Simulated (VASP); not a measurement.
# Mn2SbN3 (R-3m) in VASP: single point with PBE

Aim: the single point of Mn2SbN3 with PBE.

Everything below comes from runs of VASP 6.6.1. Logs are shortened: lines on timing, memory, paths and dates and some standing lists are left out, and cuts for length are marked.

**1. The cell of the first run**

The structure is trigonal, space group R-3m (No. 166). Conventional cell: a = 5.654 Å, b = 5.654 Å, c = 9.242 Å, α = 90.00°, β = 90.00°, γ = 120.00°. Mn (site symmetry 3m) has 3 N at 1.71 Å within 2.3 Å. Within 3.5 Å of Sb (site symmetry -3m) lie 8 Mn at 2.58 to 3.30 Å and 12 N at 2.83 to 3.49 Å. N (site symmetry 2/m) has 2 Mn at 1.71 Å within 2.3 Å.

The cell was generated, and may not be a known phase.

**2. Single point, PBE**

INCAR

```
SYSTEM = Mn2SbN3
PREC = Accurate ; ENCUT = 1330
EDIFF = 1E-6 ; ISMEAR = 0
SIGMA = 0.1 ; LREAL = .FALSE.
LASPH = .TRUE. ; NELM = 120
ALGO = Normal ; ISIF = 2
LWAVE = .FALSE. ; LCHARG = .FALSE.
GGA = PE ; NBANDS = 39
GGA_COMPAT = .FALSE.
```

KPOINTS

```
Automatic mesh
0
G
  6 6 6
  0 0 0
```

POSCAR

```
Mn2SbN3
1.0
    2.8267862883      1.6320458245      3.0806628632
   -2.8267862883      1.6320458245      3.0806628632
    0.0000000000     -3.2640916490      3.0806628631
Mn Sb N
2 1 3
Direct
    0.7791234620      0.7791234620      0.7791234620
    0.2208765380      0.2208765380      0.2208765380
    0.5000000000      0.5000000000      0.5000000000
    0.0000000000      0.0000000000      0.5000000000
    0.5000000000      0.0000000000      0.0000000000
    0.0000000000      0.5000000000      0.0000000000
```

Potentials or basis: VASP PAW PBE potentials, release 64 (Mn_sv, Sb_d_GW, N_h).

The run is started by

```
cat potpaw_PBE.64/Mn_sv/POTCAR potpaw_PBE.64/Sb_d_GW/POTCAR potpaw_PBE.64/N_h/POTCAR > POTCAR
mpirun -np 1 vasp_std > vasp.out
```

OUTCAR:

```text
SYSTEM = Mn2SbN3
   PREC = Accurate
   ENCUT = 1330
   EDIFF = 1E-6
   ISMEAR = 0
   LREAL = .FALSE.
   LASPH = .TRUE.
   NELM = 120
   ISIF = 2
   GGA = PE

 ion  position               nearest neighbor table
   1  0.779  0.779  0.779-   5 1.71   6 1.71   4 1.71   3 2.58
   2  0.221  0.221  0.221-   5 1.71   6 1.71   4 1.71   3 2.58
   3  0.500  0.500  0.500-   1 2.58   2 2.58
   4  0.000  0.000  0.500-   1 1.71   2 1.71
   5  0.500  0.000  0.000-   1 1.71   2 1.71
   6  0.000  0.500  0.000-   1 1.71   2 1.71

  LATTYP: Found a trigonal (rhomboedric) cell.
 ALAT       =     4.4882934362
 COS(alpha) =     0.2066707579

  Lattice vectors:

 A1 = (   2.8267862883,   1.6320458245,   3.0806628632)
 A2 = (  -2.8267862883,   1.6320458245,   3.0806628632)
 A3 = (   0.0000000000,  -3.2640916490,   3.0806628631)

Analysis of symmetry for initial positions (statically):
=====================================================================
 Subroutine PRICEL returns:
 Original cell was already a primitive cell.

 Routine SETGRP: Setting up the symmetry group for a
 trigonal (rhombohedral) supercell.

 Subroutine GETGRP returns: Found 12 space group operations
 (whereof 12 operations were pure point group operations)
 out of a pool of 12 trial point group operations.

The static configuration has the point symmetry D_3d.

Analysis of symmetry for dynamics (positions and initial velocities):
=====================================================================
 Subroutine PRICEL returns:
 Original cell was already a primitive cell.

 Routine SETGRP: Setting up the symmetry group for a
 trigonal (rhombohedral) supercell.

 Subroutine GETGRP returns: Found 12 space group operations
 (whereof 12 operations were pure point group operations)
 out of a pool of 12 trial point group operations.

The dynamic configuration has the point symmetry D_3d.

 Subroutine INISYM returns: Found 12 space group operations
 (whereof 12 operations are pure point group operations),
 and found     1 'primitive' translations

----------------------------------------------------------------------------------------

                                     Primitive cell

  volume of cell :      85.2748

  direct lattice vectors                    reciprocal lattice vectors
     2.826786288  1.632045825  3.080662863     0.176879307  0.102121316  0.108201822
[... 96 lines left out ...]
   EDIFFG = 0.1E-04   stopping-criterion for IOM
   NSW    =      0    number of steps for IOM
   IBRION =     -1    ionic relax: 0-MD 1-quasi-New 2-CG
   NFREE  =      0    steps in history (QN), initial steepest desc. (CG)
   ISIF   =      2    stress and relaxation
   ISYM   =      2    0-nonsym 1-usesym 2-fastsym
   POTIM  = 0.5000    time-step for ionic-motion
   TEBEG  =    0.0;   TEEND  =   0.0 temperature during run
   PSTRESS=    0.0 pullay stress
   NELECT =      60.0000    total number of electrons
   NUPDOWN=      -1.0000    fix difference up-down
   EMIN   =  10.00;   EMAX   =-10.00  energy-range for DOS
   EFERMI =   0.00;   METHOD = LEGACY
   ISMEAR =     0;   SIGMA  =   0.10  broadening in eV -4-tet -1-fermi 0-gaus
   EFERMI_NEDOS =   21; number of points for ismear=-14 and -15
   IALGO  =     38    algorithm
   IMIX   =      4    mixing-type and parameters
     AMIX     =   0.40;   BMIX     =  1.00
     AMIX_MAG =   1.60;   BMIX_MAG =  1.00
  volume/ion in A,a.u.               =      14.21        95.91
  Fermi-wavevector in a.u.,A,eV,Ry     =   1.456079  2.751591 28.846618  2.120167
  Thomas-Fermi vector in A             =   2.573039
   LORBIT       =      0    0 simple, 1 ext, 2 COOP (PROOUT), +10 PAW based schemes
   GGA     = PE    functional components
   LHFCALC =     F    Hartree Fock is set to
   AEXX    =    0.0000 exact exchange contribution
   IVDW    =     0    specifies the selected vdW correction
   LEPSILON=     F    determine dielectric tensor
   LRPA    =     F    only Hartree local field effects (RPA)
 non-spin polarized calculation
 Gauss-broadening in eV      SIGMA  =   0.10
  energy-cutoff  :     1330.00
  volume of cell :       85.27
 maximum number of plane-waves:      9439
 NGX is ok and might be reduce to    54

 number of electron      60.0000002 magnetization

 Free energy of the ion-electron system (eV)
  ---------------------------------------------------
  ext. energy  EPLUGINS =         0.00000000
  ---------------------------------------------------
  free energy    TOTEN  =       -45.99554220 eV

  energy without entropy =      -45.97287248  energy(sigma->0) =      -45.98420734

 E-fermi :   6.3801     XC(G=0): -10.8742

 val. band max:        6.3635610279   @ k =   0.5000   0.5000  -0.0000
 cond. band min:       6.3860313785   @ k =   0.1667   0.1667  -0.0000
 fundamental gap:      0.0224703506
 Fermi energy:         6.3800613592

 k-point     1 :       0.0000    0.0000    0.0000
  band No.  band energies     occupation
      1     -73.4208      2.00000
      2     -73.4204      2.00000
      3     -42.4487      2.00000
      4     -42.4487      2.00000
      5     -42.4391      2.00000
      6     -42.4391      2.00000
[... 997 lines left out ...]
     38       9.6715      0.00000
     39       9.9929      0.00000

 [... further k-points ...]

------------------------ aborting loop because EDIFF is reached ----------------------------------------

  FORCE on cell =-STRESS in cart. coord.  units (eV):
  Direction    XX          YY          ZZ          XY          YZ          ZX
  --------------------------------------------------------------------------------------
  -------------------------------------------------------------------------------------
  Total       -0.2291521     -0.2291521     -0.1845577      0.0000000     -0.0000000      0.0000000
  in kB       -4.3054017     -4.3054017     -3.4675434      0.0000000     -0.0000000      0.0000000
  external PRESSURE =      -4.0261156 kB  Pullay stress =       0.0000000 kB

 VOLUME and BASIS-vectors are now :
 -----------------------------------------------------------------------------
  energy-cutoff  :     1330.00
  volume of cell :       85.27
      direct lattice vectors                 reciprocal lattice vectors
     2.826786288  1.632045825  3.080662863     0.176879307  0.102121316  0.108201822
    -2.826786288  1.632045825  3.080662863    -0.176879307  0.102121316  0.108201822
     0.000000000 -3.264091649  3.080662863     0.000000000 -0.204242631  0.108201822

 POSITION                                       TOTAL-FORCE (eV/Angst)
 -----------------------------------------------------------------------------------
      0.00000      0.00000      7.20065        -0.000000     -0.000000      0.011854
      0.00000      0.00000      2.04134        -0.000000     -0.000000     -0.011854
      0.00000      0.00000      4.62099         0.000000      0.000000      0.000000
      0.00000     -1.63205      1.54033        -0.000000      0.000000     -0.000000
      1.41339      0.81602      1.54033        -0.000000      0.000000      0.000000
     -1.41339      0.81602      1.54033        -0.000000      0.000000     -0.000000
 -----------------------------------------------------------------------------------
    total drift:                               -0.000000      0.000000     -0.000000

  FREE ENERGIE OF THE ION-ELECTRON SYSTEM (eV)
  ---------------------------------------------------
  free  energy   TOTEN  =       -45.9955422045 eV

  energy  without entropy=      -45.9728724771  energy(sigma->0) =      -45.98420734
```

Run time: 14 min. Hardware: 1 thread of Intel Xeon Platinum 8259CL at 2.50GHz (Skylake/Cascade Lake), shared host; peak memory 0.73 GiB.

What came out:

| Property | Result |
| --- | --- |
| Free energy | -45.9955 eV |
| Pressure | -0.4 GPa |
| Largest force | 0.012 eV/Å |
| Band gap on the k mesh | zero (bands 30 and 31 overlap by 1.22 eV) |

Forces in eV/Å, atoms in the order of the input:
```
Mn   0.000  0.000  0.012
Mn   0.000  0.000 -0.012
Sb   0.000  0.000  0.000
N    0.000  0.000  0.000
N    0.000  0.000  0.000
N    0.000  0.000  0.000
```

Stress tensor (GPa, compression positive):
```
-0.43  0.00  0.00
 0.00 -0.43  0.00
 0.00  0.00 -0.35
```

Levels at points of the mesh, in eV from the Fermi level:
```csv
k point,band 26,band 27,band 28,band 29,band 30,band 31,band 32,band 33,band 34,band 35
"(0.00, 0.00, 0.00)",-1.70,-1.48,-1.24,-1.24,-0.98,-0.98,-0.68,1.75,1.75,2.72
"(0.50, 0.00, 0.00)",-2.68,-2.62,-0.50,-0.42,-0.25,-0.16,0.91,1.18,1.72,2.25
"(0.50, 0.50, 0.00)",-2.89,-2.32,-1.47,-0.69,-0.02,0.31,1.19,1.52,1.95,2.14
"(0.50, 0.50, 0.50)",-2.98,-1.24,-1.17,-1.17,-0.36,-0.15,-0.15,1.48,1.48,3.93
```

Caveat: spin-orbit coupling is left out, which moves the levels of the heavy elements; the run has no spin polarisation.

The gap in the log of VASP goes by the Fermi energy; the results here count the filled bands.